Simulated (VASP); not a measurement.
# CaOsC2 (P-6m2) in VASP: a series of runs, part 2 of 2

VASP 6.6.1. Earlier steps stand in the parts before.

### Step 3. Single point, PBE

This run uses another cell than the first one, of 15.73 Å³/atom.

Contents of INCAR:

```
SYSTEM = CaOsC2
PREC = Accurate ; ENCUT = 520
EDIFF = 1E-7 ; ISMEAR = 0
SIGMA = 0.1 ; LREAL = .FALSE.
LASPH = .TRUE. ; NELM = 100
ALGO = Normal ; ISIF = 2
LWAVE = .FALSE. ; LCHARG = .TRUE.
GGA = PE ; LELF = .TRUE.
LVHAR = .TRUE. ; NBANDS = 21
```

Contents of KPOINTS:

```
Automatic mesh
0
G
  15 15 8
  0 0 0
```

Contents of POSCAR:

```
CaOsC2
1.0
    3.4591107795      0.0000000000      0.0000000000
   -1.7295553897      2.9956778095      0.0000000000
    0.0000000000      0.0000000000      6.0726453555
Ca Os C
1 1 2
Direct
    0.0000000000      0.0000000000      0.0000000000
    0.3333333333      0.6666666667      0.5000000000
    0.0000000000      0.0000000000      0.3822717065
    0.0000000000      0.0000000000      0.6177282935
```

Potentials or basis: VASP PAW PBE potentials, release 64 (Ca_sv, Os, C).

On the command line:

```sh
$ cat potpaw_PBE.64/Ca_sv/POTCAR potpaw_PBE.64/Os/POTCAR potpaw_PBE.64/C/POTCAR > POTCAR
$ mpirun -np 1 vasp_std > vasp.out
```

OUTCAR:

```text
SYSTEM = CaOsC2
   PREC = Accurate
   ENCUT = 520
   EDIFF = 1E-7
   ISMEAR = 0
   LREAL = .FALSE.
   LASPH = .TRUE.
   NELM = 100
   ISIF = 2
   GGA = PE

 ion  position               nearest neighbor table
   1  0.000  0.000  0.000-   3 2.32   4 2.32
   2  0.333  0.667  0.500-   3 2.12   4 2.12   3 2.12   4 2.12   3 2.12   4 2.12
   3  0.000  0.000  0.382-   4 1.43   2 2.12   2 2.12   2 2.12   1 2.32
   4  0.000  0.000  0.618-   3 1.43   2 2.12   2 2.12   2 2.12   1 2.32

  LATTYP: Found a hexagonal cell.
 ALAT       =     3.4591107795
 C/A-ratio  =     1.7555509906

  Lattice vectors:

 A1 = (   3.4591107795,   0.0000000000,   0.0000000000)
 A2 = (  -1.7295553897,   2.9956778095,   0.0000000000)
 A3 = (   0.0000000000,   0.0000000000,   6.0726453555)

Analysis of symmetry for initial positions (statically):
=====================================================================
 Subroutine PRICEL returns:
 Original cell was already a primitive cell.

 Routine SETGRP: Setting up the symmetry group for a
 hexagonal supercell.

 Subroutine GETGRP returns: Found 12 space group operations
 (whereof 12 operations were pure point group operations)
 out of a pool of 24 trial point group operations.

The static configuration has the point symmetry D_3h.

Analysis of symmetry for dynamics (positions and initial velocities):
=====================================================================
 Subroutine PRICEL returns:
 Original cell was already a primitive cell.

 Routine SETGRP: Setting up the symmetry group for a
 hexagonal supercell.

 Subroutine GETGRP returns: Found 12 space group operations
 (whereof 12 operations were pure point group operations)
 out of a pool of 24 trial point group operations.

The dynamic configuration has the point symmetry D_3h.

 Subroutine INISYM returns: Found 12 space group operations
 (whereof 12 operations are pure point group operations),
 and found     1 'primitive' translations

[... 116 lines left out ...]
   IMIX   =      4    mixing-type and parameters
     AMIX     =   0.40;   BMIX     =  1.00
     AMIX_MAG =   1.60;   BMIX_MAG =  1.00
  volume/ion in A,a.u.               =      15.73       106.16
  Fermi-wavevector in a.u.,A,eV,Ry     =   1.219327  2.304194 20.228568  1.486758
  Thomas-Fermi vector in A             =   2.354583
   LORBIT       =      0    0 simple, 1 ext, 2 COOP (PROOUT), +10 PAW based schemes
   GGA     = PE    functional components
   LHFCALC =     F    Hartree Fock is set to
   AEXX    =    0.0000 exact exchange contribution
   IVDW    =     0    specifies the selected vdW correction
   LEPSILON=     F    determine dielectric tensor
   LRPA    =     F    only Hartree local field effects (RPA)
 non-spin polarized calculation
 Gauss-broadening in eV      SIGMA  =   0.10
  energy-cutoff  :      520.00
  volume of cell :       62.93
 maximum number of plane-waves:      1718
 NGX is ok and might be reduce to    28

 number of electron      25.9999998 magnetization

 Free energy of the ion-electron system (eV)
  ---------------------------------------------------
  ext. energy  EPLUGINS =         0.00000000
  ---------------------------------------------------
  free energy    TOTEN  =       -28.32071918 eV

  energy without entropy =      -28.30054717  energy(sigma->0) =      -28.31063317

 E-fermi :   5.1189     XC(G=0): -10.4258

 val. band max:        5.1113180629   @ k =   0.1333  -0.0000   0.2500
 cond. band min:       5.1230204919   @ k =   0.1333  -0.0000   0.3750
 fundamental gap:      0.0117024290
 Fermi energy:         5.1188898741

 k-point     1 :       0.0000    0.0000    0.0000
  band No.  band energies     occupation
      1     -35.9299      2.00000
      2     -16.9276      2.00000
      3     -16.9276      2.00000
      4     -16.8500      2.00000
      5     -11.7716      2.00000
      6      -2.4228      2.00000
[... 565 lines left out ...]
     20      11.2883      0.00000
     21      11.6043      0.00000

 [... further k-points ...]

------------------------ aborting loop because EDIFF is reached ----------------------------------------

  FORCE on cell =-STRESS in cart. coord.  units (eV):
  Direction    XX          YY          ZZ          XY          YZ          ZX
  --------------------------------------------------------------------------------------
  -------------------------------------------------------------------------------------
  Total        0.4494218      0.4494218      0.2695590      0.0000000      0.0000000      0.0000000
  in kB       11.4426653     11.4426653      6.8632046      0.0000000      0.0000000      0.0000000
  external PRESSURE =       9.9161784 kB  Pullay stress =       0.0000000 kB

 VOLUME and BASIS-vectors are now :
 -----------------------------------------------------------------------------
  energy-cutoff  :      520.00
  volume of cell :       62.93
      direct lattice vectors                 reciprocal lattice vectors
     3.459110780  0.000000000  0.000000000     0.289091638  0.166907135  0.000000000
    -1.729555390  2.995677810  0.000000000     0.000000000  0.333814270  0.000000000
     0.000000000  0.000000000  6.072645355     0.000000000  0.000000000  0.164672880

 POSITION                                       TOTAL-FORCE (eV/Angst)
 -----------------------------------------------------------------------------------
      0.00000      0.00000      0.00000        -0.000000      0.000000      0.000000
     -0.00000      1.99712      3.03632        -0.000000      0.000000      0.000000
      0.00000      0.00000      2.32140        -0.000000      0.000000     -0.119024
      0.00000      0.00000      3.75124         0.000000     -0.000000      0.119024
 -----------------------------------------------------------------------------------
    total drift:                               -0.000000      0.000000     -0.000000

  FREE ENERGIE OF THE ION-ELECTRON SYSTEM (eV)
  ---------------------------------------------------
  free  energy   TOTEN  =       -28.3207191762 eV

  energy  without entropy=      -28.3005471735  energy(sigma->0) =      -28.31063317
```

OSZICAR:

```text
N       E                     dE             d eps       ncg     rms          rms(c)
DAV:   1     0.182708502048E+03    0.18271E+03   -0.12604E+04  5670   0.118E+03
DAV:   2    -0.182008818074E+02   -0.20091E+03   -0.19228E+03  6098   0.329E+02
DAV:   3    -0.336577148953E+02   -0.15457E+02   -0.15008E+02  7486   0.773E+01
DAV:   4    -0.344829113418E+02   -0.82520E+00   -0.82154E+00  9760   0.168E+01
DAV:   5    -0.344928300467E+02   -0.99187E-02   -0.99103E-02  7489   0.156E+00    0.305E+01
DAV:   6    -0.312526101656E+02    0.32402E+01   -0.69571E+01  8592   0.353E+01    0.130E+01
DAV:   7    -0.284945319272E+02    0.27581E+01   -0.19180E+01  8976   0.246E+01    0.751E+00
DAV:   8    -0.283795172779E+02    0.11501E+00   -0.18317E+00  7163   0.617E+00    0.343E+00
DAV:   9    -0.283241468360E+02    0.55370E-01   -0.27323E-01  7380   0.243E+00    0.902E-01
DAV:  10    -0.283210093972E+02    0.31374E-02   -0.36616E-02  8158   0.995E-01    0.336E-01
DAV:  11    -0.283210686027E+02   -0.59206E-04   -0.63744E-03  8179   0.444E-01    0.174E-01
DAV:  12    -0.283207805903E+02    0.28801E-03   -0.34150E-03  8424   0.268E-01    0.930E-02
DAV:  13    -0.283207179949E+02    0.62595E-04   -0.44931E-04  7763   0.101E-01    0.825E-03
DAV:  14    -0.283207193508E+02   -0.13559E-05   -0.11995E-05  7143   0.243E-02    0.111E-02
DAV:  15    -0.283207191532E+02    0.19763E-06   -0.40213E-06  8396   0.103E-02    0.483E-03
DAV:  16    -0.283207191762E+02   -0.22991E-07   -0.93152E-07  7597   0.514E-03
   1 F= -.28320719E+02 E0= -.28310633E+02  d E =-.201720E-01
```

It took 2.9 min on 1 thread of Intel Xeon 8481C, shared host; peak memory 0.34 GiB.

What came out:

* Free energy: -28.3207 eV
* Pressure: 1.0 GPa
* Largest force: 0.119 eV/Å
* Band gap on the k mesh: zero (bands 13 and 14 overlap by 0.45 eV)

Forces in eV/Å, atoms in the order of the input:
```
Ca   0.000  0.000  0.000
Os   0.000  0.000  0.000
C    0.000  0.000 -0.119
C    0.000  0.000  0.119
```

Stress tensor (GPa, compression positive):
```
1.14 0.00 0.00
0.00 1.14 0.00
0.00 0.00 0.69
```

Levels at points of the mesh, in eV from the Fermi level:
```tsv
k point	band 10	band 11	band 12	band 13	band 14	band 15	band 16	band 17
(0.00, 0.00, 0.00)	-3.00	-3.00	-1.38	0.02	2.94	2.94	3.14	3.14
(0.00, 0.00, 0.50)	-2.97	-2.97	-1.73	0.06	2.94	2.94	3.35	3.46
```

Caveat: spin-orbit coupling is left out, which moves the levels of the heavy elements.

### Step 4. Relaxation of cell and atoms, PBE

This run uses another cell than the first one, of 15.74 Å³/atom.

Contents of INCAR:

```
PREC = Accurate
ENCUT = 600
EDIFF = 1E-6
ISMEAR = 0
SIGMA = 0.1
LREAL = F
LASPH = T
NELM = 60
ALGO = Normal
ISIF = 3
LWAVE = F
LCHARG = F
GGA = PE
IBRION = 2
NSW = 100
EDIFFG = -0.01
```

Contents of KPOINTS:

```
Automatic mesh
0
Gamma
  15 15 8
```

Contents of POSCAR:

```
CaOsC2
1.0
    3.4632578702      0.0000000000      0.0000000000
   -1.7316289351      2.9992692954      0.0000000000
    0.0000000000      0.0000000000      6.0611382893
Ca Os C
1 1 2
Direct
    0.0000000000      0.0000000000      0.0000000000
    0.3333333333      0.6666666667      0.5000000000
    0.0000000000      0.0000000000      0.3821785110
    0.0000000000      0.0000000000      0.6178214890
```

On the command line:

```sh
$ cat potpaw_PBE.64/Ca_sv/POTCAR potpaw_PBE.64/Os/POTCAR potpaw_PBE.64/C/POTCAR > POTCAR
$ mpirun -np 1 vasp_std > vasp.out
```

Run time: 7.2 min. Hardware: 1 thread of Intel Xeon 8481C, shared host; peak memory 0.37 GiB.

The run converged. Its results:

| Item | Value |
| --- | --- |
| Free energy | -28.3251 eV |
| Relaxed volume | 15.84 Å³/atom |
| Relaxed cell | a = 3.470 Å, b = 3.470 Å, c = 6.075 Å, α = 90.00°, β = 90.00°, γ = 120.00° |
| Space group after relaxing (to 0.1 Å) | P-6m2 (No. 187) |
| Energy gained by relaxing | 0.3 meV/atom |
| Ionic steps | 5 |
| Pressure after relaxing | 0.0 GPa |
| Band gap on the k mesh | zero (bands 13 and 14 overlap by 0.46 eV) |

Step by step:
| step | energy change (eV) | largest force (eV/Å) | pressure (GPa) | volume (Å³) |
| --- | --- | --- | --- | --- |
| 1 | 0.0000 | 0.0813 | 0.87 | 62.96 |
| 2 | 0.0021 | 0.3652 | -1.22 | 63.74 |
| 3 | -0.0008 | 0.0761 | 0.12 | 63.23 |
| 4 | -0.0010 | 0.0429 | -0.04 | 63.41 |
| 5 | -0.0010 | 0.0016 | 0.01 | 63.35 |

Final structure:
```yaml
crystal:
  lattice:
    - [3.46992, 0.00000, 0.00000]
    - [-1.73496, 3.00504, 0.00000]
    - [0.00000, 0.00000, 6.07522]
  atoms:
    - { symbol: Ca, position: [0.00000, 0.00000, 0.00000] }
    - { symbol: Os, position: [0.33333, 0.66667, 0.50000] }
    - { symbol: C, position: [0.00000, 0.00000, 0.38225] }
    - { symbol: C, position: [0.00000, 0.00000, 0.61775] }
```

Levels at points of the mesh, in eV from the Fermi level:
```csv
k point,band 10,band 11,band 12,band 13,band 14,band 15,band 16,band 17
"(0.00, 0.00, 0.00)",-2.96,-2.96,-1.36,0.02,2.94,2.94,3.13,3.14
"(0.00, 0.00, 0.50)",-2.93,-2.93,-1.71,0.06,2.94,2.94,3.32,3.43
```

Caveat: spin-orbit coupling is left out, which moves the levels of the heavy elements.

### Step 5. The runs side by side

```tsv
task	cell	k mesh	cutoff (eV)	gap on the mesh (eV)	pressure (GPa)	relaxed volume (Å³/atom)
relaxation of cell and atoms	relaxed from a = 3.612, b = 3.612, c = 6.042 Å, angles 90.0, 90.0, 120.0°, 4 atoms, atomic positions A	6 × 6 × 4	600	none	0.1	15.82
single point	a = 3.459, b = 3.459, c = 6.073 Å, angles 90.0, 90.0, 120.0°, 4 atoms, atomic positions B	15 × 15 × 8	520	none	1.0	-
relaxation of cell and atoms	relaxed from a = 3.463, b = 3.463, c = 6.061 Å, angles 90.0, 90.0, 120.0°, 4 atoms, atomic positions B	15 × 15 × 8	600	none	0.0	15.84
```

Alike in all rows: level PBE; potentials or basis VASP PAW PBE potentials, release 64 (Ca_sv, Os, C); no spin polarisation; smearing gaussian 0.1 eV.

Caveats: spin-orbit coupling is left out, which moves the levels of the heavy elements.

Absolute energies hang on the potentials; compare differences alone.

The gap in the log of VASP goes by the Fermi energy; the results here count the filled bands.